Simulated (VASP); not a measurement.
# CaZnBr4 (Cmmm) in VASP: further runs, part 2 of 2

VASP 6.6.1. The steps go on from the part before.

### Step 3. Relaxation of shape and atoms at fixed volume, PBE (31.02 Å³/atom)

This run uses another cell than the first one, of 31.02 Å³/atom.

The input, INCAR:

```
PREC = Accurate
ENCUT = 500
EDIFF = 1E-7
ISMEAR = 0
SIGMA = 0.02
LREAL = False
LASPH = True
NELM = 120
ALGO = Normal
ISIF = 4
LWAVE = False
LCHARG = False
GGA = PE
IBRION = 2
NSW = 50
EDIFFG = -0.01
GGA_COMPAT = False
NELMIN = 4
```

The input, KPOINTS:

```
regular mesh
0
Gamma
  4 4 8
```

The input, POSCAR:

```
CaZnBr4
1.0
    4.7718827986     -4.7614913018      0.0000000000
    4.7718827986      4.7614913018      0.0000000000
    0.0000000000      0.0000000000      4.0955753173
Ca Zn Br
1 1 4
Direct
    0.5000000000      0.5000000000      0.5000000000
    0.0000000000      0.0000000000      0.0000000000
    0.8173285460      0.1826714540      0.5000000000
    0.2882808466      0.2882808466      0.0000000000
    0.7117191534      0.7117191534      0.0000000000
    0.1826714540      0.8173285460      0.5000000000
```

Potentials or basis: VASP PAW PBE potentials, release 64 (Ca_sv, Zn, Br).

Command:

```console
cat potpaw_PBE.64/Ca_sv/POTCAR potpaw_PBE.64/Zn/POTCAR potpaw_PBE.64/Br/POTCAR > POTCAR
mpirun -np 1 vasp_std > vasp.out
```

OUTCAR:

```text
PREC = Accurate
   ENCUT = 500
   EDIFF = 1E-7
   ISMEAR = 0
   LREAL = False
   LASPH = True
   NELM = 120
   ISIF = 4
   GGA = PE
   IBRION = 2
   NSW = 50
   EDIFFG = -0.01
   NELMIN = 4

 ion  position               nearest neighbor table
   1  0.500  0.500  0.500-   4 2.88   5 2.88   4 2.88   5 2.88
   2  0.000  0.000  0.000-   3 2.69   6 2.69   3 2.69   6 2.69   5 2.75   4 2.75
   3  0.817  0.183  0.500-   2 2.69   2 2.69
   4  0.288  0.288  0.000-   2 2.75   1 2.88   1 2.88
   5  0.712  0.712  0.000-   2 2.75   1 2.88   1 2.88
   6  0.183  0.817  0.500-   2 2.69   2 2.69

  LATTYP: Found a base centered orthorhombic cell.
 ALAT       =     9.5229826036
 B/A-ratio  =     1.0021824038
 C/A-ratio  =     0.4300727501

  Lattice vectors:

 A1 = (  -4.7718827986,  -4.7614913018,   0.0000000000)
 A2 = (   4.7718827986,  -4.7614913018,   0.0000000000)
 A3 = (   0.0000000000,   0.0000000000,   4.0955753173)

Analysis of symmetry for initial positions (statically):
=====================================================================
 Subroutine PRICEL returns:
 Original cell was already a primitive cell.

 Routine SETGRP: Setting up the symmetry group for a
 base centered orthorhombic supercell.

 Subroutine GETGRP returns: Found  8 space group operations
 (whereof  8 operations were pure point group operations)
 out of a pool of  8 trial point group operations.

The static configuration has the point symmetry D_2h.

Analysis of symmetry for dynamics (positions and initial velocities):
=====================================================================
 Subroutine PRICEL returns:
 Original cell was already a primitive cell.

 Routine SETGRP: Setting up the symmetry group for a
 base centered orthorhombic supercell.

 Subroutine GETGRP returns: Found  8 space group operations
[... 136 lines left out ...]
   GGA     = PE    functional components
   LHFCALC =     F    Hartree Fock is set to
   AEXX    =    0.0000 exact exchange contribution
   IVDW    =     0    specifies the selected vdW correction
   LEPSILON=     F    determine dielectric tensor
   LRPA    =     F    only Hartree local field effects (RPA)
 conjugate gradient relaxation of ions
 non-spin polarized calculation
 Gauss-broadening in eV      SIGMA  =   0.02
  energy-cutoff  :      500.00
  volume of cell :      186.11
 maximum number of plane-waves:      4783
 NGX is ok and might be reduce to    50

--------------------------------------- Ionic step        1  -------------------------------------------

 number of electron      50.0000012 magnetization

 Free energy of the ion-electron system (eV)
  ---------------------------------------------------
  ext. energy  EPLUGINS =         0.00000000
  ---------------------------------------------------
  free energy    TOTEN  =       -17.76741051 eV

  energy without entropy =      -17.76741051  energy(sigma->0) =      -17.76741051

------------------------ aborting loop because EDIFF is reached ----------------------------------------

  FORCE on cell =-STRESS in cart. coord.  units (eV):
  Direction    XX          YY          ZZ          XY          YZ          ZX
  --------------------------------------------------------------------------------------
  -------------------------------------------------------------------------------------
  Total       -1.0197096     -0.8531223     -1.1234539      0.0000000      0.0000000      0.0000000
  in kB       -8.7782795     -7.3441952     -9.6713735      0.0000000      0.0000000      0.0000000
  external PRESSURE =      -8.5979494 kB  Pullay stress =       0.0000000 kB
[... 307 lines left out ...]
--------------------------------------- Ionic step        9  -------------------------------------------

 number of electron      50.0000004 magnetization

 Free energy of the ion-electron system (eV)
  ---------------------------------------------------
  ext. energy  EPLUGINS =         0.00000000
  ---------------------------------------------------
  free energy    TOTEN  =       -17.77040779 eV

  energy without entropy =      -17.77040779  energy(sigma->0) =      -17.77040779

 E-fermi :  -0.1775     XC(G=0):  -8.0947

 val. band max:       -0.3540800330   @ k =   0.0000   0.0000   0.0000
 cond. band min:       1.7110398487   @ k =   0.0000   0.0000   0.0000
 fundamental gap:      2.0651198817
 Fermi energy:        -0.1774915313

 k-point     1 :       0.0000    0.0000    0.0000
  band No.  band energies     occupation
      1     -39.8563      2.00000
      2     -20.8889      2.00000
      3     -20.8626      2.00000
      4     -20.8607      2.00000
      5     -14.1295      2.00000
      6     -13.6192      2.00000
[... 781 lines left out ...]
     29       5.0860      0.00000
     30       6.0727      0.00000

 [... further k-points ...]

------------------------ aborting loop because EDIFF is reached ----------------------------------------

  FORCE on cell =-STRESS in cart. coord.  units (eV):
  Direction    XX          YY          ZZ          XY          YZ          ZX
  --------------------------------------------------------------------------------------
  -------------------------------------------------------------------------------------
  Total       -0.7564476     -0.7553356     -0.7677715      0.0000000      0.0000000      0.0000000
  in kB       -6.5119606     -6.5023879     -6.6094432      0.0000000      0.0000000      0.0000000
  external PRESSURE =      -6.5412639 kB  Pullay stress =       0.0000000 kB
[... 21 lines left out ...]
  FREE ENERGIE OF THE ION-ELECTRON SYSTEM (eV)
  ---------------------------------------------------
  free  energy   TOTEN  =       -17.7704077860 eV

  energy  without entropy=      -17.7704077860  energy(sigma->0) =      -17.77040779

 reached required accuracy - stopping structural energy minimisation
```

Wall time 7.9 min (1 thread of Intel Xeon 6975P-C (Granite Rapids), shared host); peak memory 0.39 GiB.

What came out:

| Property | Result |
| --- | --- |
| Free energy | -17.7704 eV |
| Energy gained by relaxing | 0.5 meV/atom |
| Ionic steps | 9 |
| Pressure after relaxing | -0.7 GPa |
| Largest force after relaxing | 0.003 eV/Å |
| Band gap on the k mesh | 2.07 eV |

Forces in eV/Å, atoms in the order of the input:
```
Ca   0.000  0.000  0.000
Zn   0.000  0.000  0.000
Br   0.000  0.003  0.000
Br  -0.001  0.000  0.000
Br   0.001  0.000  0.000
Br   0.000 -0.003  0.000
```

Step by step:
| step | energy change (eV) | largest force (eV/Å) | pressure (GPa) | volume (Å³) |
| --- | --- | --- | --- | --- |
| 1 | 0.0000 | 0.0842 | -0.86 | 186.11 |
| 2 | -0.0010 | 0.0647 | -0.83 | 186.11 |
| 3 | -0.0021 | 0.0285 | -0.76 | 186.11 |
| 4 | -0.0017 | 0.0435 | -0.62 | 186.11 |
| 5 | -0.0024 | 0.0242 | -0.71 | 186.11 |
| 6 | -0.0027 | 0.0188 | -0.69 | 186.11 |
| 7 | -0.0029 | 0.0170 | -0.66 | 186.11 |
| 8 | -0.0029 | 0.0185 | -0.66 | 186.11 |
| 9 | -0.0030 | 0.0033 | -0.65 | 186.11 |

Final structure:
```xyz
6
Lattice="4.7907 -4.7787 0.0000 4.7907 4.7787 0.0000 0.0000 0.0000 4.0648" Properties=species:S:1:pos:R:3 pbc="T T T"
Ca    4.7907    0.0000    2.0324
Zn    0.0000    0.0000    0.0000
Br    4.7907   -3.0534    2.0324
Br    2.7779    0.0000    0.0000
Br    6.8036    0.0000    0.0000
Br    4.7907    3.0534    2.0324
```

Levels at points of the mesh, in eV from the valence-band top:
| k point | band 22 | band 23 | band 24 | band 25 | band 26 | band 27 | band 28 | band 29 |
| --- | --- | --- | --- | --- | --- | --- | --- | --- |
| (0.00, 0.00, 0.00) | -0.49 | -0.32 | -0.31 | 0.00 | 2.07 | 4.58 | 5.31 | 5.64 |
| (0.50, 0.00, 0.00) | -0.78 | -0.49 | -0.45 | -0.27 | 3.05 | 4.28 | 5.16 | 5.47 |
| (0.50, 0.50, 0.00) | -0.78 | -0.71 | -0.66 | -0.57 | 2.62 | 4.74 | 5.65 | 5.80 |
| (0.00, 0.00, 0.50) | -0.93 | -0.89 | -0.73 | -0.72 | 3.55 | 5.10 | 5.24 | 5.47 |
| (0.50, 0.00, 0.50) | -0.78 | -0.68 | -0.66 | -0.62 | 3.24 | 5.05 | 5.33 | 5.81 |
| (0.50, 0.50, 0.50) | -0.66 | -0.63 | -0.59 | -0.42 | 2.95 | 4.76 | 5.11 | 5.49 |

### Step 4. Relaxation of shape and atoms at fixed volume, PBE (26.50 Å³/atom)

This run uses another cell than the first one, of 26.50 Å³/atom.

The input, INCAR:

```
  PREC = Accurate
  ENCUT = 500
  EDIFF = 1E-7
  ISMEAR = 0
  SIGMA = 0.02
  LREAL = F
  LASPH = T
  NELM = 120
  ALGO = Normal
  ISIF = 4
  LWAVE = F
  LCHARG = F
  GGA = PE
  IBRION = 2
  NSW = 50
  EDIFFG = -0.01
  GGA_COMPAT = F
  NELMIN = 4
```

The input, KPOINTS:

```
Automatic mesh
0
Gamma
  4 4 8
```

The input, POSCAR:

```
CaZnBr4
1.0
    4.5102145605     -4.4910785972      0.0000000000
    4.5102145605      4.4910785972      0.0000000000
    0.0000000000      0.0000000000      3.9250506913
Ca Zn Br
1 1 4
Direct
    0.5000000000      0.5000000000      0.5000000000
    0.0000000000      0.0000000000      0.0000000000
    0.8128685232      0.1871314768      0.5000000000
    0.2844919058      0.2844919058      0.0000000000
    0.7155080942      0.7155080942      0.0000000000
    0.1871314768      0.8128685232      0.5000000000
```

Command:

```console
cat potpaw_PBE.64/Ca_sv/POTCAR potpaw_PBE.64/Zn/POTCAR potpaw_PBE.64/Br/POTCAR > POTCAR
mpirun -np 1 vasp_std > vasp.out
```

Wall time 7.4 min (1 thread of AMD EPYC 9755, shared host); peak memory 0.31 GiB.

It converged, with:

```
Free energy                  : -17.4639 eV
Energy gained by relaxing    : 0.3 meV/atom
Ionic steps                  : 5
Pressure after relaxing      : 5.3 GPa
Largest force after relaxing : 0.003 eV/Å
Band gap on the k mesh       : 2.35 eV
```

Forces on the atoms (eV/Å):
```
Ca   0.000  0.000  0.000
Zn   0.000  0.000  0.000
Br   0.000 -0.003  0.000
Br   0.000  0.000  0.000
Br   0.000  0.000  0.000
Br   0.000  0.003  0.000
```

The path:
```tsv
step	energy change (eV)	largest force (eV/Å)	pressure (GPa)	volume (Å³)
1	0.0000	0.1054	5.37	159.01
2	-0.0012	0.0549	5.33	159.01
3	-0.0017	0.0250	5.29	159.01
4	-0.0019	0.0116	5.29	159.01
5	-0.0019	0.0034	5.29	159.01
```

Final structure:
```
CELL_PARAMETERS angstrom
4.50108 -4.48659 0.00000
4.50108 4.48659 0.00000
0.00000 0.00000 3.93695
ATOMIC_POSITIONS crystal
Ca 0.50000 0.50000 0.50000
Zn 0.00000 0.00000 0.00000
Br 0.81150 0.18850 0.50000
Br 0.28364 0.28364 0.00000
Br 0.71636 0.71636 0.00000
Br 0.18850 0.81150 0.50000
```

Levels at points of the mesh, in eV from the valence-band top:
| k point | band 22 | band 23 | band 24 | band 25 | band 26 | band 27 | band 28 | band 29 |
| --- | --- | --- | --- | --- | --- | --- | --- | --- |
| (0.00, 0.00, 0.00) | -0.57 | -0.42 | -0.37 | 0.00 | 2.35 | 4.66 | 5.21 | 5.81 |
| (0.50, 0.00, 0.00) | -1.06 | -0.60 | -0.53 | -0.32 | 3.70 | 4.12 | 5.21 | 5.44 |
| (0.50, 0.50, 0.00) | -1.13 | -1.00 | -0.88 | -0.72 | 2.93 | 4.89 | 5.85 | 6.06 |
| (0.00, 0.00, 0.50) | -1.38 | -1.26 | -0.89 | -0.87 | 4.01 | 5.24 | 5.44 | 5.79 |
| (0.50, 0.00, 0.50) | -0.89 | -0.89 | -0.87 | -0.84 | 3.44 | 5.04 | 5.69 | 6.12 |
| (0.50, 0.50, 0.50) | -0.86 | -0.83 | -0.79 | -0.45 | 3.12 | 4.60 | 5.11 | 5.89 |

### Step 5. Relaxation of shape and atoms at fixed volume, PBE (27.41 Å³/atom)

This run uses another cell than the first one, of 27.41 Å³/atom.

The input, INCAR:

```
SYSTEM = CaZnBr4
  PREC = Accurate
  ENCUT = 500
  EDIFF = 1E-7
  ISMEAR = 0
  SIGMA = 0.02
  LREAL = .FALSE.
  LASPH = .TRUE.
  NELM = 120
  ALGO = Normal
  ISIF = 4
  LWAVE = .FALSE.
  LCHARG = .FALSE.
  GGA = PE
  IBRION = 2
  NSW = 50
  EDIFFG = -0.01
  GGA_COMPAT = .FALSE.
  NELMIN = 4
```

The input, KPOINTS:

```
regular mesh
0
G
  4 4 8
  0 0 0
```

The input, POSCAR:

```
CaZnBr4
1.0
    4.5562361098     -4.5462572130      0.0000000000
    4.5562361098      4.5462572130      0.0000000000
    0.0000000000      0.0000000000      3.9690961861
Ca Zn Br
1 1 4
Direct
    0.5000000000      0.5000000000      0.5000000000
    0.0000000000      0.0000000000      0.0000000000
    0.8141430970      0.1858569030      0.5000000000
    0.2854808879      0.2854808879      0.0000000000
    0.7145191121      0.7145191121      0.0000000000
    0.1858569030      0.8141430970      0.5000000000
```

Command:

```console
cat potpaw_PBE.64/Ca_sv/POTCAR potpaw_PBE.64/Zn/POTCAR potpaw_PBE.64/Br/POTCAR > POTCAR
mpirun -np 1 vasp_std > vasp.out
```

It took 8 min on 1 thread of AMD EPYC 9755, shared host; peak memory 0.32 GiB.

The run converged. Its results:

```
Free energy                  : -17.6135 eV
Energy gained by relaxing    : 0.3 meV/atom
Ionic steps                  : 6
Pressure after relaxing      : 3.6 GPa
Largest force after relaxing : 0.005 eV/Å
Band gap on the k mesh       : 2.27 eV
```

Forces on the atoms (eV/Å):
```
Ca   0.000  0.000  0.000
Zn   0.000  0.000  0.000
Br   0.000 -0.003  0.000
Br  -0.005  0.000  0.000
Br   0.005  0.000  0.000
Br   0.000  0.003  0.000
```

Step by step:
```tsv
step	energy change (eV)	largest force (eV/Å)	pressure (GPa)	volume (Å³)
1	0.0000	0.0980	3.68	164.43
2	-0.0012	0.0583	3.64	164.43
3	-0.0017	0.0253	3.58	164.43
4	-0.0017	0.0265	3.59	164.43
5	-0.0019	0.0139	3.58	164.43
6	-0.0020	0.0047	3.58	164.43
```

Final structure:
```cif
data_structure
_symmetry_space_group_name_H-M 'P 1'
_symmetry_Int_Tables_number 1
_cell_length_a 6.4287
_cell_length_b 6.4287
_cell_length_c 3.9786
_cell_angle_alpha 90.000
_cell_angle_beta 90.000
_cell_angle_gamma 89.862
_cell_volume 164.43
loop_
_atom_site_label
_atom_site_type_symbol
_atom_site_fract_x
_atom_site_fract_y
_atom_site_fract_z
_atom_site_occupancy
Ca1 Ca 0.50000 0.50000 0.50000 1
Zn1 Zn 0.00000 0.00000 0.00000 1
Br1 Br 0.81268 0.18732 0.50000 1
Br2 Br 0.28444 0.28444 0.00000 1
Br3 Br 0.71556 0.71556 0.00000 1
Br4 Br 0.18732 0.81268 0.50000 1
```

Levels at points of the mesh, in eV from the valence-band top:
| k point | band 21 | band 22 | band 23 | band 24 | band 25 | band 26 | band 27 | band 28 | band 29 | band 30 |
| --- | --- | --- | --- | --- | --- | --- | --- | --- | --- | --- |
| (0.00, 0.00, 0.00) | -0.65 | -0.57 | -0.40 | -0.36 | 0.00 | 2.27 | 4.62 | 5.21 | 5.76 | 5.78 |
| (0.50, 0.00, 0.00) | -1.11 | -1.02 | -0.57 | -0.53 | -0.31 | 3.55 | 4.16 | 5.19 | 5.43 | 6.08 |
| (0.50, 0.50, 0.00) | -1.18 | -1.06 | -0.92 | -0.85 | -0.70 | 2.86 | 4.85 | 5.79 | 5.99 | 6.23 |
| (0.00, 0.00, 0.50) | -1.31 | -1.28 | -1.18 | -0.85 | -0.85 | 3.91 | 5.21 | 5.40 | 5.72 | 6.42 |
| (0.50, 0.00, 0.50) | -1.24 | -0.84 | -0.84 | -0.83 | -0.82 | 3.40 | 5.04 | 5.61 | 6.07 | 6.39 |
| (0.50, 0.50, 0.50) | -0.82 | -0.81 | -0.81 | -0.76 | -0.44 | 3.07 | 4.64 | 5.11 | 5.80 | 6.16 |

A k mesh can miss the band edges.

### Step 6. The runs side by side

```tsv
task	cell	gap on the mesh (eV)	pressure (GPa)
relaxation of cell and atoms	relaxed from a = 6.643, b = 6.643, c = 4.098 Å, angles 90.0, 90.0, 90.2°, 6 atoms, atomic positions A	2.09	0.0
relaxation of shape and atoms at fixed volume	relaxed from a = 6.741, b = 6.741, c = 4.096 Å, angles 90.0, 90.0, 89.9°, 6 atoms, atomic positions B	2.07	-0.7
relaxation of shape and atoms at fixed volume	relaxed from a = 6.365, b = 6.365, c = 3.925 Å, angles 90.0, 90.0, 89.8°, 6 atoms, atomic positions C	2.35	5.3
relaxation of shape and atoms at fixed volume	relaxed from a = 6.436, b = 6.436, c = 3.969 Å, angles 90.0, 90.0, 89.9°, 6 atoms, atomic positions D	2.27	3.6
```

Alike in all rows: level PBE; potentials or basis VASP PAW PBE potentials, release 64 (Ca_sv, Zn, Br); no spin polarisation; k mesh 4 × 4 × 8; cutoff (eV) 500; smearing gaussian 0.02 eV.

Total energies depend on the potentials used, so only differences within one code and one set of settings carry meaning.
